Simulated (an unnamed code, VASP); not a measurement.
## One calculation of Te, two programs

```xyz
3
Lattice="3.7162 -2.1431 0.0262 3.7162 2.1431 0.0262 -0.0507 0.0000 5.8723" Properties=species:S:1:pos:R:3 pbc="T T T"
Te    5.0287    0.0000    3.9405
Te    2.3529    0.0000    1.9841
Te    0.0000    0.0000    0.0000
```

Alike in both runs: functional PBEsol; k mesh 12 × 12 × 8; occupations gaussian, width 0.1 eV; no spin polarisation.

The unnamed code relaxed the structure, and its values are those at the end. VASP's run is a single point on that final structure, the one shown.

|  | VASP | unnamed code |
| --- | --- | --- |
| version | VASP 6.6.1 | unnamed code |
| potentials or method | VASP PAW PBE potentials, release 64 (Te) | scalar-relativistic, plane waves, PAW |
| plane-wave cutoff (eV) | 520 | 420 |
| valence electrons in the cell | 18 | 48 |

|  | VASP | unnamed code | unnamed code less VASP |
| --- | --- | --- | --- |
| gap on the k mesh at the Fermi level (eV) | none | none | - |
| pressure (GPa) | 0.0 | 0.0 | -0.03 |

VASP's potentials were made for PBE, not for PBEsol, and the unnamed code warns of the same on its side. A gap of «none» marks a metal or a gap that the smearing closes. VASP's potentials hold 18 valence electrons a cell and the unnamed code's 48, so a difference there can come from the potentials and not from the codes.

Spin-orbit coupling is off throughout.

How long it took:

|  | unnamed code | VASP |
| --- | --- | --- |
| wall time | 124 s | not given |
| run on | 4 threads | 1 core |
| processor | Arm Neoverse V2 | AMD EPYC 9R45 (Zen 5) |
| launch command | `dft run input.yaml --threads 4 --pin off --max-ram 10240MiB --backend cpu --events-out ev --progress --plain --runs-dir out` | `mpirun -np 1 vasp_std > vasp.out` |

Each run was timed once on a shared host, so it is rough. The unnamed code's time covers its whole relaxation, of 11 steps. The unnamed code was a development build.
